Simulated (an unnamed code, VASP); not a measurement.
# Si4W: VASP beside the unnamed code

```
CELL_PARAMETERS angstrom
-2.57477 2.57477 3.08925
2.57477 -2.57477 3.08925
2.57477 2.57477 -3.08925
ATOMIC_POSITIONS crystal
Si 0.16170 0.16170 0.63212
Si 0.83830 0.47042 0.00000
Si 0.52958 0.52958 0.36788
Si 0.47042 0.83830 0.00000
W 0.00000 0.00000 0.00000
```

Change from the starting cell: species swapped into the OsO4 type (C2, No. 5).

Alike in both runs: task relaxation of cell and atoms; functional PBE; k mesh 8 × 8 × 8; occupations gaussian, width 0.1 eV; no spin polarisation.

```csv
,VASP,unnamed code
version,VASP 6.6.1,unnamed code
potentials or method,"VASP PAW PBE potentials, release 64 (Si, W_sv)","scalar-relativistic, plane waves, PAW"
plane-wave cutoff (eV),600,420
valence electrons in the cell,30,30
```

|  | VASP | unnamed code | unnamed code less VASP |
| --- | --- | --- | --- |
| gap on the k mesh at the Fermi level, each at its own relaxed structure (eV) | none | none | - |
| relaxed volume (Å³/atom) | 16.34 | 16.34 | -0.004 |
| relaxed length of the cell vector where the two differ most in proportion (Å) | 4.771 | 4.770 | -0.0005 |

A gap of «none» marks a metal or a gap that the smearing closes.

Spin-orbit coupling is off throughout.

Run times:

- unnamed code: 40 s of wall time on 1 thread of an Arm Neoverse V2, started by `dft run input.yaml --threads 1 --pin off --max-ram 2560MiB --backend cpu --events-out ev --progress --plain --runs-dir out`.

Each run was timed once on a shared host, so it is rough. The unnamed code's time covers its whole relaxation, of 4 steps. The unnamed code was a development build.
